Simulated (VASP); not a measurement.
**Pb: single point with PBEsol**

Pb:

```
CELL_PARAMETERS angstrom
3.48912 0.00000 0.00000
-1.74456 3.02166 0.00000
0.00000 0.00000 5.52664
ATOMIC_POSITIONS crystal
Pb 0.33333 0.66667 0.25000
Pb 0.66667 0.33333 0.75000
```

This isn't the form of Pb at room conditions, which is fcc.

| Property | Result |
| --- | --- |
| Program | VASP 6.6.1 |
| Task | single point |
| Functional | PBEsol |
| Potentials or basis | VASP PAW PBE potentials, release 64 (Pb_d) |
| Cutoff | 500 eV |
| k mesh | 7 × 7 × 4 |
| Occupations | methfessel-paxton, width 0.05 eV |
| Spin | no spin polarisation |
| Dipole correction | no |
| Further INCAR settings | ALGO = Normal; EDIFF = 1e-06; NBANDS = 21 |

The pressure is 1.0 GPa and the band gap on the k mesh is zero (bands 14 and 15 overlap by 6.44 eV).

Stress tensor (GPa, compression positive):
```
0.94 0.00 0.00
0.00 0.94 0.00
0.00 0.00 1.04
```

Levels at points of the mesh, in eV from the Fermi level:
| k point | band 10 | band 11 | band 12 | band 13 | band 14 | band 15 | band 16 | band 17 | band 18 | band 19 |
| --- | --- | --- | --- | --- | --- | --- | --- | --- | --- | --- |
| (0.00, 0.00, 0.00) | -16.77 | -12.09 | -7.94 | -4.38 | 5.39 | 5.39 | 7.36 | 7.36 | 8.41 | 8.58 |
| (0.00, 0.00, 0.50) | -16.84 | -10.77 | -10.77 | 1.14 | 1.14 | 6.33 | 6.33 | 6.33 | 6.33 | 9.07 |

Wall time 14 s on 1 thread of Intel Xeon 8481C, with other jobs on the host, peak memory 0.18 GiB.

Caveat: the PAW data sets were made with another functional, which shifts forces and pressure a little; spin-orbit coupling is left out, which moves the levels of the heavy elements.
